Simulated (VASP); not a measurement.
Crystal: SrTe.

```
Sr Te
1.0
     0.00000    3.35276    3.35276
     3.35276    0.00000    3.35276
     3.35276    3.35276    0.00000
Sr Te
1 1
Cartesian
  0.0000 0.0000 0.0000
  3.3528 3.3528 3.3528
```

Base run:

| Quantity | Value |
| --- | --- |
| Program | VASP 6.6.1 |
| Functional | PBE |
| Potentials or basis | VASP PAW PBE potentials, release 64 (Sr_sv, Te) |
| Cutoff | 500 eV |
| k mesh | 6 × 6 × 6 |
| Occupations | gaussian, width 0.01 eV |
| Spin | no spin polarisation |

Its results: band gap on the k mesh 1.75 eV, indirect (least direct gap 2.47 eV); pressure 0.3 GPa.

Task: After a change of settings the same cell gave: band gap on the k mesh 2.14 eV, indirect (least direct gap 2.88 eV); pressure 0.2 GPa. Which change was it?
A. functional from PBE to PBEsol; k mesh from 6 × 6 × 6 to 2 × 2 × 2
B. k mesh from 6 × 6 × 6 to 8 × 8 × 8
C. functional from PBE to r2SCAN; cutoff from 500 eV to 550 eV; k mesh from 6 × 6 × 6 to 4 × 4 × 4

Result: C.

Caveats: spin-orbit coupling is left out, which moves the levels of the heavy elements; the PAW data sets were made with another functional, which shifts forces and pressure a little (some runs).

Wall-clock times with 2 atoms in the input: PBEsol single point, 14 s; PBE single point (2 runs), 38 to 40 s each; r2SCAN single point, 1.9 min. They ran on one MPI rank of Intel Xeon 8259CL. Launch command: `mpirun -np 1 vasp_std > vasp.out`. This isn't a like-for-like benchmark. The hosts were shared, so the times are rough.
